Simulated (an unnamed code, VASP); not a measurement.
**Two plane-wave programs on AlN**

Contents of INCAR:

```
SYSTEM = AlN
PREC     = Accurate       ! precision mode
ENCUT    = 520            ! plane-wave cutoff, eV
EDIFF    = 1E-6           ! SCF threshold, eV
ISMEAR   = 0              ! smearing method
SIGMA    = 0.05           ! smearing width, eV
LREAL    = .FALSE.        ! projectors in reciprocal space
LASPH    = .TRUE.         ! aspherical terms in the spheres
NELM     = 100            ! most SCF steps
ALGO     = Normal         ! electronic algorithm
ISIF     = 2              ! what is computed and relaxed
LWAVE    = .FALSE.        ! write WAVECAR
LCHARG   = .TRUE.         ! write CHGCAR
LELF     = .TRUE.         ! ELF
LVHAR    = .TRUE.       
NBANDS   = 26             ! bands
```

KPOINTS

```
regular mesh
0
G
  8 6 4
  0 0 0
```

The input POSCAR:

```
AlN
1.0
   -1.6378403119      2.8368226349      0.0000000000
    0.0000000000      0.0000000000      4.1006264518
    4.9135209358      2.8368226349      0.0000000000
Al N
4 4
Direct
    0.3550115824      0.7500000000      0.0931007086
    1.0000000000      0.7500000000      0.6666666667
    0.0000000000      0.2500000000      0.3333333333
    0.5000000000      0.2500000000      0.8333333333
    0.5000000000      0.2500000000      0.1666666667
    1.0000000000      0.2500000000      0.6666666667
    0.0000000000      0.7500000000      0.3333333333
    0.5000000000      0.7500000000      0.8333333333
```

Input for the unnamed code:

```yaml
crystal:
  lattice:
    - [-1.6378403119, 2.8368226349, 0.0]
    - [0.0, 0.0, 4.1006264518]
    - [4.9135209358, 2.8368226349, 0.0]
  atoms:
    - { symbol: Al, position: [0.3550115824, 0.75, 0.0931007086] }
    - { symbol: Al, position: [1.0, 0.75, 0.6666666667] }
    - { symbol: Al, position: [0.0, 0.25, 0.3333333333] }
    - { symbol: Al, position: [0.5, 0.25, 0.8333333333] }
    - { symbol: "N", position: [0.5, 0.25, 0.1666666667] }
    - { symbol: "N", position: [1.0, 0.25, 0.6666666667] }
    - { symbol: "N", position: [0.0, 0.75, 0.3333333333] }
    - { symbol: "N", position: [0.5, 0.75, 0.8333333333] }
basis:
  ecutwfc: 420
kpoints:
  mp_grid: { grid: [8, 6, 4] }
hamiltonian:
  xc: lda
  pseudopotentials: { kind: paw, paw: { folder: soft_1 } }
scf:
  occupations: { method: gaussian, width: 0.05 }
output:
  forces: true
  stress: true
  eigenvalues: true
```

Alike in both runs: task single point; functional LDA; k mesh 8 × 6 × 4; occupations gaussian, width 0.05 eV; no spin polarisation.

```csv
,VASP,unnamed code
version,VASP 6.6.1,unnamed code
potentials or method,"VASP PAW LDA potentials, release 64 (Al, N), cutoff 520 eV","scalar-relativistic, plane waves, PAW"
valence electrons in the cell,32,32
```

```tsv
	VASP	unnamed code	unnamed code less VASP
gap on the k mesh at the Fermi level (eV)	2.08	2.08	-0.001
least direct gap on the mesh (eV)	2.08	2.08	-0.001
pressure (GPa)	12.0	11.1	-0.95
traceless stress, the component that is largest in VASP (GPa)	22.08	21.22	-0.856
rms of the force components (eV/Å)	3.358	3.307	-0.0505
```

LDA's correlation is that of Perdew and Zunger in VASP and of Perdew and Wang (1992) in the unnamed code. Atom by atom the forces differ by 0.059 eV/Å (rms over components).

Run times:

- unnamed code: 12 s of wall time on 2 threads of an Arm Neoverse N1, started by `dft run input.yaml --threads 2 --pin off --max-ram 4096MiB --backend cpu --events-out ev --progress --plain --runs-dir out`.

Each run was timed once on a shared host, so it is rough. A time includes anything else that the run computed. The unnamed code was a development build.
